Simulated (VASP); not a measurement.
Input of a VASP 6.6.1 run:

Contents of INCAR:

```
SYSTEM = TaCl2F
  PREC = Accurate
  ENCUT = 600
  EDIFF = 1E-7
  ISMEAR = 0
  SIGMA = 0.15
  LREAL = .False.
  LASPH = .True.
  NELM = 120
  ALGO = Normal
  ISIF = 3
  LWAVE = .False.
  LCHARG = .False.
  GGA = PE
  IBRION = 2
  NSW = 36
  EDIFFG = -0.08
  GGA_COMPAT = .False.
  NELMIN = 4
```

File KPOINTS:

```
regular mesh
0
Gamma
  3 3 3
  0 0 0
```

Contents of POSCAR:

```
TaCl2F
1.0
    3.0228469900     -3.1178962300      0.0000000000
    3.0228469900      3.1178962300      0.0000000000
    0.0000000000      0.0000000000      5.5009421700
Ta Cl F
1 2 1
Direct
    0.0000000000      0.0000000000      0.5000000000
    0.0000000000      0.5000000000      0.5000000000
    0.5000000000      0.0000000000      0.5000000000
    0.5000000000      0.5000000000      0.5000000000
```

Potentials or basis: VASP PAW PBE potentials, release 64 (Ta_pv, Cl, F).

Run with:

```bash
$ cat potpaw_PBE.64/Ta_pv/POTCAR potpaw_PBE.64/Cl/POTCAR potpaw_PBE.64/F/POTCAR > POTCAR
$ mpirun -np 1 vasp_std > vasp.out
```

What does it give for the relaxed volume?

18.62 Å³/atom.

Estimate the space group after relaxing (to 0.1 Å).

P4/mmm (No. 123).

Final structure:
```xyz
4
Lattice="3.3851 -3.3940 0.0000 3.3851 3.3940 0.0000 0.0000 0.0000 3.2408" Properties=species:S:1:pos:R:3 pbc="T T T"
Ta    0.0000    0.0000    1.6204
Cl    1.6925    1.6970    1.6204
Cl    1.6925   -1.6970    1.6204
F     3.3851    0.0000    1.6204
```

Caveat: the k points lie up to 0.65 Å⁻¹ apart in the final cell; the volume moved by over 15 % at a fixed basis, so the end points are rough; the relaxation moved the vacuum too, so the length across it says nothing of the material.

Time and hardware: the PBE cell relaxation behind this (4 atoms in its input) took 7.4 min of wall time on one MPI rank of Intel Xeon (Emerald Rapids). The host was shared with other jobs, which can slow a run.
